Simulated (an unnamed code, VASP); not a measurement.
# Fe in VASP and in the unnamed code

```
Fe
1.0
     1.56303    0.90242    2.89845
    -1.56303    0.90242    2.89845
     0.00000   -1.80483    2.89845
Fe
2
Direct
  0.22754 0.22754 0.22754
  0.77246 0.77246 0.77246
```

Alike in both runs: task relaxation of cell and atoms; functional PBEsol; k mesh 6 × 6 × 6; occupations gaussian, width 0.1 eV; collinear spin.

|  | VASP | unnamed code |
| --- | --- | --- |
| version | VASP 6.6.1 | unnamed code |
| potentials or method | VASP PAW PBE potentials, release 64 (Fe), cutoff 600 eV | scalar-relativistic, plane waves, PAW |
| valence electrons in the cell | 16 | 32 |

```csv
,VASP,unnamed code,unnamed code less VASP
"gap on the k mesh at the Fermi level, each at its own relaxed structure (eV)",none,none,-
net moment per atom (μB),0.00,0.00,0.000
relaxed volume (Å³/atom),9.87,9.88,+0.013
relaxed cell length with the largest relative difference (Å),4.158,4.157,-0.0010
```

VASP's potentials were made for PBE, not for PBEsol. A gap of «none» marks a metal or a gap that the smearing closes. VASP's potentials hold 16 valence electrons a cell and the unnamed code's 32, so a difference there can come from the potentials and not from the codes. The unnamed code's warnings: cell relax basis refresh, seeded moment not kept.

The k mesh is coarse, so the values compare programs but aren't converged. Noted on VASP's run: the volume moved by over 15 %.
